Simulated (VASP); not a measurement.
A run of VASP 6.6.1 is set up as follows.

INCAR

```
ALGO = Normal ; EDIFF = 1E-6
ENCUT = 500 ; GGA = PS
GGA_COMPAT = False ; ISIF = 2
ISMEAR = 0 ; LASPH = True
LCHARG = False ; LREAL = False
LWAVE = False ; NBANDS = 15
NELM = 120 ; PREC = Accurate
SIGMA = 0.02
```

KPOINTS

```
k-points
0
Gamma
  6 6 6
```

POSCAR

```
CsI
1.0
    0.0000000000      4.0147814312      4.0147814312
    4.0147814312      0.0000000000      4.0147814312
    4.0147814312      4.0147814312      0.0000000000
Cs I
1 1
Direct
    0.0000000000      0.0000000000      0.0000000000
    0.5000000000      0.5000000000      0.5000000000
```

Potentials or basis: VASP PAW PBE potentials, release 64 (Cs_sv, I).

Command:

```console
$ cat potpaw_PBE.64/Cs_sv/POTCAR potpaw_PBE.64/I/POTCAR > POTCAR
$ mpirun -np 1 vasp_std > vasp.out
```

**Question.** What does it give for the pressure?

**Answer.** -1.0 GPa.

**Question.** Estimate the band gap on the k mesh.

**Answer.** 3.64 eV, direct.

Caveat: the PAW data sets were made with another functional, which shifts forces and pressure a little; spin-orbit coupling is left out, which moves the levels of the heavy elements. A k mesh can miss the band edges.

Timing: the PBEsol single point behind this (2 atoms in its input) needed 33 s of wall time on one MPI rank of Intel Xeon 6975P-C (Granite Rapids). The host was shared with other jobs, which can slow a run.
